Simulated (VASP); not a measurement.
# AlNi (Cmmm) in VASP: notebook

The runs below take AlNi through single point, with PBEsol.

Everything below comes from runs of VASP 6.6.1. Logs are shortened: lines on timing, memory, paths and dates and some standing lists are left out, and cuts for length are marked.

## Step 1: The cell of the first run

Symmetry: Cmmm, No. 65, orthorhombic system. Conventional cell: a = 4.043 Å, b = 4.346 Å, c = 2.869 Å, α = 90.00°, β = 90.00°, γ = 90.00°. Al (site symmetry mmm) has 8 Ni at 2.48 to 2.60 Å and 6 Al at 2.87 to 2.97 Å within 3.3 Å. Ni (site symmetry mmm) has 8 Al at 2.48 to 2.60 Å and 6 Ni at 2.87 to 2.97 Å within 3.3 Å.

## Step 2: Single point, PBEsol (strain +0.0750 x Voigt [0, 1, 0, 0, 0, 0])

File INCAR:

```
SYSTEM = AlNi
ALGO = Fast ; EDIFF = 1E-6
ENCUT = 520 ; GGA = PS
ISIF = 2 ; ISMEAR = 0
LASPH = .TRUE. ; LCHARG = .FALSE.
LREAL = .FALSE. ; LWAVE = .FALSE.
NBANDS = 14 ; NELM = 60
PREC = Accurate ; SIGMA = 0.15
```

File KPOINTS:

```
k-points
0
G
  20 20 20
  0 0 0
```

File POSCAR:

```
AlNi
1.0
    2.0213280872     -2.1729510225      0.0000000000
    2.0213280872      2.1729510225      0.0000000000
    0.0000000000      0.0000000000      2.8694088111
Al Ni
1 1
Direct
    0.0000000000      0.0000000000      0.0000000000
    0.5000000000      0.5000000000      0.5000000000
```

Potentials or basis: VASP PAW PBE potentials, release 64 (Al, Ni).

Run with:

```console
> cat potpaw_PBE.64/Al/POTCAR potpaw_PBE.64/Ni/POTCAR > POTCAR
> mpirun -np 1 vasp_std > vasp.out
```

OUTCAR:

```text
SYSTEM = AlNi
   EDIFF = 1E-6
   ENCUT = 520
   GGA = PS
   ISIF = 2
   ISMEAR = 0
   LASPH = .TRUE.
   LREAL = .FALSE.
   NELM = 60
   PREC = Accurate

 ion  position               nearest neighbor table
   1  0.000  0.000  0.000-   2 2.48   2 2.48   2 2.48   2 2.48   2 2.60   2 2.60   2 2.60   2 2.60

   2  0.500  0.500  0.500-   1 2.48   1 2.48   1 2.48   1 2.48   1 2.60   1 2.60   1 2.60   1 2.60

  LATTYP: Found a base centered orthorhombic cell.
 ALAT       =     4.0426561744
 B/A-ratio  =     1.0750115413
 C/A-ratio  =     0.7097830454

  Lattice vectors:

 A1 = (   2.0213280872,  -2.1729510225,   0.0000000000)
 A2 = (   2.0213280872,   2.1729510225,   0.0000000000)
 A3 = (   0.0000000000,   0.0000000000,   2.8694088111)

Analysis of symmetry for initial positions (statically):
=====================================================================
 Subroutine PRICEL returns:
 Original cell was already a primitive cell.

 Routine SETGRP: Setting up the symmetry group for a
 base centered orthorhombic supercell.

 Subroutine GETGRP returns: Found  8 space group operations
 (whereof  8 operations were pure point group operations)
 out of a pool of  8 trial point group operations.

The static configuration has the point symmetry D_2h.

Analysis of symmetry for dynamics (positions and initial velocities):
=====================================================================
 Subroutine PRICEL returns:
 Original cell was already a primitive cell.

 Routine SETGRP: Setting up the symmetry group for a
 base centered orthorhombic supercell.

 Subroutine GETGRP returns: Found  8 space group operations
 (whereof  8 operations were pure point group operations)
 out of a pool of  8 trial point group operations.

The dynamic configuration has the point symmetry D_2h.

 Subroutine INISYM returns: Found  8 space group operations
 (whereof  8 operations are pure point group operations),
 and found     1 'primitive' translations

----------------------------------------------------------------------------------------

                                     Primitive cell

  volume of cell :      25.2063

  direct lattice vectors                    reciprocal lattice vectors
     2.021328087 -2.172951022  0.000000000     0.247362120 -0.230101827  0.000000000
     2.021328087  2.172951022  0.000000000     0.247362120  0.230101827  0.000000000
     0.000000000  0.000000000  2.869408811     0.000000000  0.000000000  0.348503844

  length of vectors
     2.967740451  2.967740451  2.869408811     0.337838525  0.337838525  0.348503844

  position of ions in fractional coordinates (direct lattice)
[... 93 lines left out ...]
   EFERMI =   0.00;   METHOD = LEGACY
   ISMEAR =     0;   SIGMA  =   0.15  broadening in eV -4-tet -1-fermi 0-gaus
   EFERMI_NEDOS =   21; number of points for ismear=-14 and -15
   IALGO  =     68    algorithm
   IMIX   =      4    mixing-type and parameters
     AMIX     =   0.40;   BMIX     =  1.00
     AMIX_MAG =   1.60;   BMIX_MAG =  1.00
  volume/ion in A,a.u.               =      12.60        85.05
  Fermi-wavevector in a.u.,A,eV,Ry     =   1.312863  2.480952 23.451144  1.723610
  Thomas-Fermi vector in A             =   2.443226
   LORBIT       =      0    0 simple, 1 ext, 2 COOP (PROOUT), +10 PAW based schemes
   GGA     = PS    functional components
   LHFCALC =     F    Hartree Fock is set to
   AEXX    =    0.0000 exact exchange contribution
   IVDW    =     0    specifies the selected vdW correction
   LEPSILON=     F    determine dielectric tensor
   LRPA    =     F    only Hartree local field effects (RPA)
 non-spin polarized calculation
 RMM-DIIS sequential band-by-band and
 Gauss-broadening in eV      SIGMA  =   0.15
  energy-cutoff  :      520.00
  volume of cell :       25.21
 maximum number of plane-waves:       696
 NGX is ok and might be reduce to    24

 number of electron      12.9999994 magnetization

 Free energy of the ion-electron system (eV)
  ---------------------------------------------------
  ext. energy  EPLUGINS =         0.00000000
  ---------------------------------------------------
  free energy    TOTEN  =       -11.48491065 eV

  energy without entropy =      -11.47523782  energy(sigma->0) =      -11.48007424

 E-fermi :   9.2213     XC(G=0): -11.9108

 val. band max:        9.2158476937   @ k =  -0.1000   0.0500   0.3500
 cond. band min:       9.2217589121   @ k =   0.3000   0.0000   0.0000
 fundamental gap:      0.0059112184
 Fermi energy:         9.2212590827

 k-point     1 :       0.0000    0.0000    0.0000
  band No.  band energies     occupation
      1      -1.5314      2.00000
      2       6.2187      2.00000
      3       6.2283      2.00000
      4       7.6964      2.00000
      5       7.7130      2.00000
      6       7.8868      2.00000
      7      13.9156      0.00000
      8      14.4377      0.00000
      9      15.2574      0.00000
     10      17.1101      0.00000
     11      17.2956      0.00000
     12      22.0968      0.00000
     13      28.5131      0.00000
     14      29.4031      0.00000
[... 377 lines left out ...]
      1       0.5422      2.00000
      2       4.8452      2.00000
      3       6.5491      2.00000
      4       7.1668      2.00000
      5       7.3291      2.00000
      6       7.8538      2.00000
      7       8.8679      1.99914
      8      16.4619      0.00000
      9      17.3986      0.00000
     10      17.6825      0.00000
     11      20.4534      0.00000
     12      21.6256      0.00000
     13      22.7551      0.00000
     14      25.9295      0.00000

 [... further k-points ...]

------------------------ aborting loop because EDIFF is reached ----------------------------------------

  FORCE on cell =-STRESS in cart. coord.  units (eV):
  Direction    XX          YY          ZZ          XY          YZ          ZX
  --------------------------------------------------------------------------------------
  -------------------------------------------------------------------------------------
  Total       -0.5515478     -2.8337494     -1.3222392      0.0000000      0.0000000      0.0000000
  in kB      -35.0577938   -180.1203801    -84.0449125      0.0000000      0.0000000      0.0000000
  external PRESSURE =     -99.7410288 kB  Pullay stress =       0.0000000 kB

 VOLUME and BASIS-vectors are now :
 -----------------------------------------------------------------------------
  energy-cutoff  :      520.00
  volume of cell :       25.21
      direct lattice vectors                 reciprocal lattice vectors
     2.021328087 -2.172951022  0.000000000     0.247362120 -0.230101827  0.000000000
     2.021328087  2.172951022  0.000000000     0.247362120  0.230101827  0.000000000
     0.000000000  0.000000000  2.869408811     0.000000000  0.000000000  0.348503844

 POSITION                                       TOTAL-FORCE (eV/Angst)
 -----------------------------------------------------------------------------------
      0.00000      0.00000      0.00000         0.000000     -0.000000      0.000000
      2.02133      0.00000      1.43470        -0.000000      0.000000      0.000000
 -----------------------------------------------------------------------------------
    total drift:                                0.000000     -0.000000     -0.000000

  FREE ENERGIE OF THE ION-ELECTRON SYSTEM (eV)
  ---------------------------------------------------
  free  energy   TOTEN  =       -11.4849106531 eV

  energy  without entropy=      -11.4752378241  energy(sigma->0) =      -11.48007424
```

Run time: 1.9 min. Hardware: 1 thread of Intel Xeon 6975P-C (Granite Rapids), shared host; peak memory 0.52 GiB.

Results:

```yaml
Free_energy: -11.4849 eV
Pressure: -10.0 GPa
Band_gap_on_the_k_mesh: zero (an odd number of electrons rules out a gap without spin polarisation)
```

Caveat: the cell differs from its parent crystal (strain +0.0750 x Voigt [0, 1, 0, 0, 0, 0]); the stress differs along the axes, from -18 to -4 GPa; the PAW data sets were made with another functional, which shifts forces and pressure a little. Spin polarisation is off, so any magnetic state and its effect on volume and gap are missing.

## Step 3: Single point, PBEsol (strain +0.1125 x Voigt [0, 1, 0, 0, 0, 0])

File INCAR:

```
SYSTEM = AlNi
  PREC = Accurate
  ENCUT = 520
  EDIFF = 1E-7
  ISMEAR = 0
  SIGMA = 0.15
  LREAL = .FALSE.
  LASPH = .TRUE.
  NELM = 80
  ALGO = Fast
  ISIF = 2
  LWAVE = .FALSE.
  LCHARG = .FALSE.
  GGA = PS
  NBANDS = 14
```

File KPOINTS:

```
regular mesh
0
G
  20 20 20
  0 0 0
```

File POSCAR:

```
AlNi
1.0
    2.0213280872     -2.2487516396      0.0000000000
    2.0213280872      2.2487516396      0.0000000000
    0.0000000000      0.0000000000      2.8694088111
Al Ni
1 1
Direct
    0.0000000000      0.0000000000      0.0000000000
    0.5000000000      0.5000000000      0.5000000000
```

Potentials or basis: VASP PAW PBE potentials, release 64 (Al, Ni).

Run with:

```console
> cat potpaw_PBE.64/Al/POTCAR potpaw_PBE.64/Ni/POTCAR > POTCAR
> mpirun -np 1 vasp_std > vasp.out
```

OUTCAR:

```text
SYSTEM = AlNi
   PREC = Accurate
   ENCUT = 520
   EDIFF = 1E-7
   ISMEAR = 0
   LREAL = .FALSE.
   LASPH = .TRUE.
   NELM = 80
   ISIF = 2
   GGA = PS

 ion  position               nearest neighbor table
   1  0.000  0.000  0.000-   2 2.48   2 2.48   2 2.48   2 2.48   2 2.67   2 2.67   2 2.67   2 2.67

   2  0.500  0.500  0.500-   1 2.48   1 2.48   1 2.48   1 2.48   1 2.67   1 2.67   1 2.67   1 2.67

  LATTYP: Found a base centered orthorhombic cell.
 ALAT       =     4.0426561744
 B/A-ratio  =     1.1125119439
 C/A-ratio  =     0.7097830454

  Lattice vectors:

 A1 = (   2.0213280872,  -2.2487516396,   0.0000000000)
 A2 = (   2.0213280872,   2.2487516396,   0.0000000000)
 A3 = (   0.0000000000,   0.0000000000,   2.8694088111)

Analysis of symmetry for initial positions (statically):
=====================================================================
 Subroutine PRICEL returns:
 Original cell was already a primitive cell.

 Routine SETGRP: Setting up the symmetry group for a
 base centered orthorhombic supercell.

 Subroutine GETGRP returns: Found  8 space group operations
 (whereof  8 operations were pure point group operations)
 out of a pool of  8 trial point group operations.

The static configuration has the point symmetry D_2h.

Analysis of symmetry for dynamics (positions and initial velocities):
=====================================================================
 Subroutine PRICEL returns:
 Original cell was already a primitive cell.

 Routine SETGRP: Setting up the symmetry group for a
 base centered orthorhombic supercell.

 Subroutine GETGRP returns: Found  8 space group operations
 (whereof  8 operations were pure point group operations)
 out of a pool of  8 trial point group operations.

The dynamic configuration has the point symmetry D_2h.

 Subroutine INISYM returns: Found  8 space group operations
 (whereof  8 operations are pure point group operations),
 and found     1 'primitive' translations

----------------------------------------------------------------------------------------

                                     Primitive cell

  volume of cell :      26.0856

  direct lattice vectors                    reciprocal lattice vectors
     2.021328087 -2.248751640  0.000000000     0.247362120 -0.222345586  0.000000000
     2.021328087  2.248751640  0.000000000     0.247362120  0.222345586  0.000000000
     0.000000000  0.000000000  2.869408811     0.000000000  0.000000000  0.348503844

  length of vectors
     3.023681725  3.023681725  2.869408811     0.332604236  0.332604236  0.348503844

  position of ions in fractional coordinates (direct lattice)
     0.000000000  0.000000000  0.000000000
     0.500000000  0.500000000  0.500000000

  ion indices of the primitive-cell ions
   primitive index   ion index
                 1           1
                 2           2

----------------------------------------------------------------------------------------

 KPOINTS: regular mesh

Automatic generation of k-mesh.
 Grid dimensions read from file:
 generate k-points for:   20   20   20

 Generating k-lattice:

  Cartesian coordinates                     Fractional coordinates (reciprocal lattice)
[... 42 lines left out ...]
   k-points           NKPTS =   1221   k-points in BZ     NKDIM =   1221   number of bands    NBANDS=     14
   number of dos      NEDOS =    301   number of ions     NIONS =      2
   total plane-waves  NPLWV =  13824
   dimension x,y,z NGX =    24 NGY =   24 NGZ =   24
   dimension x,y,z NGXF=    48 NGYF=   48 NGZF=   48
   ions per type =               1   1
   NGX,Y,Z   is equivalent  to a cutoff of  13.20, 13.20, 13.90 a.u.
   NGXF,Y,Z  is equivalent  to a cutoff of  26.39, 26.39, 27.81 a.u.
 SYSTEM =  AlNi
   PREC   = accura    normal or accurate (medium, high low for compatibility)
   ISTART =      0    job   : 0-new  1-cont  2-samecut
   ICHARG =      2    charge: 1-file 2-atom 10-const
   ISPIN  =      1    spin polarized calculation?
   LNONCOLLINEAR =      F non collinear calculations
   LSORBIT =      F    spin-orbit coupling
   LASPH  =      T    aspherical Exc in radial PAW
   ENCUT  =  520.0 eV  38.22 Ry    6.18 a.u.   5.62  5.62  5.34*2*pi/ulx,y,z
   NELM   =     80;   NELMIN=  2; NELMDL= -5     # of ELM steps
   EDIFF  = 0.1E-06   stopping-criterion for ELM
   LREAL  =      F    real-space projection
   EDIFFG = 0.1E-05   stopping-criterion for IOM
   NSW    =      0    number of steps for IOM
   IBRION =     -1    ionic relax: 0-MD 1-quasi-New 2-CG
   NFREE  =      0    steps in history (QN), initial steepest desc. (CG)
   ISIF   =      2    stress and relaxation
   ISYM   =      2    0-nonsym 1-usesym 2-fastsym
   POTIM  = 0.5000    time-step for ionic-motion
   TEBEG  =    0.0;   TEEND  =   0.0 temperature during run
   PSTRESS=    0.0 pullay stress
   NELECT =      13.0000    total number of electrons
   NUPDOWN=      -1.0000    fix difference up-down
   EMIN   =  10.00;   EMAX   =-10.00  energy-range for DOS
   EFERMI =   0.00;   METHOD = LEGACY
   ISMEAR =     0;   SIGMA  =   0.15  broadening in eV -4-tet -1-fermi 0-gaus
   EFERMI_NEDOS =   21; number of points for ismear=-14 and -15
   IALGO  =     68    algorithm
   IMIX   =      4    mixing-type and parameters
     AMIX     =   0.40;   BMIX     =  1.00
     AMIX_MAG =   1.60;   BMIX_MAG =  1.00
  volume/ion in A,a.u.               =      13.04        88.02
  Fermi-wavevector in a.u.,A,eV,Ry     =   1.297943  2.452757 22.921146  1.684657
  Thomas-Fermi vector in A             =   2.429303
   LORBIT       =      0    0 simple, 1 ext, 2 COOP (PROOUT), +10 PAW based schemes
   GGA     = PS    functional components
   LHFCALC =     F    Hartree Fock is set to
   AEXX    =    0.0000 exact exchange contribution
   IVDW    =     0    specifies the selected vdW correction
   LEPSILON=     F    determine dielectric tensor
   LRPA    =     F    only Hartree local field effects (RPA)
 non-spin polarized calculation
 RMM-DIIS sequential band-by-band and
 Gauss-broadening in eV      SIGMA  =   0.15
  energy-cutoff  :      520.00
  volume of cell :       26.09
 maximum number of plane-waves:       721
   NGX = 11   NGY = 11   NGZ = 11

 number of electron      12.9999994 magnetization

 Free energy of the ion-electron system (eV)
  ---------------------------------------------------
  ext. energy  EPLUGINS =         0.00000000
  ---------------------------------------------------
  free energy    TOTEN  =       -11.37146363 eV

  energy without entropy =      -11.36160099  energy(sigma->0) =      -11.36653231

 E-fermi :   8.7902     XC(G=0): -11.7460

 val. band max:        8.7873118737   @ k =   0.3000   0.1500   0.4000
 cond. band min:       8.7912186609   @ k =  -0.4500   0.3000   0.5000
 fundamental gap:      0.0039067872
 Fermi energy:         8.7902409136

 k-point     1 :       0.0000    0.0000    0.0000
  band No.  band energies     occupation
      1      -1.7150      2.00000
      2       5.9215      2.00000
      3       5.9558      2.00000
      4       7.2745      2.00000
      5       7.3154      2.00000
      6       7.5578      2.00000
      7      13.0953      0.00000
      8      13.8828      0.00000
      9      15.0818      0.00000
     10      16.5576      0.00000
     11      16.7782      0.00000
     12      21.1998      0.00000
     13      27.0279      0.00000
     14      27.1483      0.00000
[... 377 lines left out ...]
      1       0.2743      2.00000
      2       4.5438      2.00000
      3       6.2245      2.00000
      4       6.7969      2.00000
      5       7.0089      2.00000
      6       7.4989      2.00000
      7       8.3894      1.99984
      8      15.8949      0.00000
      9      16.5941      0.00000
     10      17.3878      0.00000
     11      19.2231      0.00000
     12      20.9561      0.00000
     13      22.3695      0.00000
     14      25.4949      0.00000

 [... further k-points ...]

------------------------ aborting loop because EDIFF is reached ----------------------------------------

  FORCE on cell =-STRESS in cart. coord.  units (eV):
  Direction    XX          YY          ZZ          XY          YZ          ZX
  --------------------------------------------------------------------------------------
  -------------------------------------------------------------------------------------
  Total       -0.7501144     -3.7832066     -1.7491008      0.0000000      0.0000000      0.0000000
  in kB      -46.0720280   -232.3645716   -107.4297837      0.0000000      0.0000000      0.0000000
  external PRESSURE =    -128.6221278 kB  Pullay stress =       0.0000000 kB

 VOLUME and BASIS-vectors are now :
 -----------------------------------------------------------------------------
  energy-cutoff  :      520.00
  volume of cell :       26.09
      direct lattice vectors                 reciprocal lattice vectors
     2.021328087 -2.248751640  0.000000000     0.247362120 -0.222345586  0.000000000
     2.021328087  2.248751640  0.000000000     0.247362120  0.222345586  0.000000000
     0.000000000  0.000000000  2.869408811     0.000000000  0.000000000  0.348503844

 POSITION                                       TOTAL-FORCE (eV/Angst)
 -----------------------------------------------------------------------------------
      0.00000      0.00000      0.00000         0.000000      0.000000      0.000000
      2.02133      0.00000      1.43470         0.000000     -0.000000      0.000000
 -----------------------------------------------------------------------------------
    total drift:                                0.000000     -0.000000     -0.000000

  FREE ENERGIE OF THE ION-ELECTRON SYSTEM (eV)
  ---------------------------------------------------
  free  energy   TOTEN  =       -11.3714636305 eV

  energy  without entropy=      -11.3616009877  energy(sigma->0) =      -11.36653231
```

Wall time 2.3 min (1 thread of Intel Xeon 6975P-C (Granite Rapids), shared host); peak memory 0.53 GiB.

What came out:

| Property | Result |
| --- | --- |
| Free energy | -11.3715 eV |
| Pressure | -12.9 GPa |
| Band gap on the k mesh | zero (an odd number of electrons rules out a gap without spin polarisation) |

Stress tensor (GPa, compression positive):
```
 -4.61   0.00   0.00
  0.00 -23.24   0.00
  0.00   0.00 -10.74
```

Caveat: the cell differs from its parent crystal (strain +0.1125 x Voigt [0, 1, 0, 0, 0, 0]); the stress differs along the axes, from -23 to -5 GPa; the PAW data sets were made with another functional, which shifts forces and pressure a little.

(Continued in part 2 of 2.)
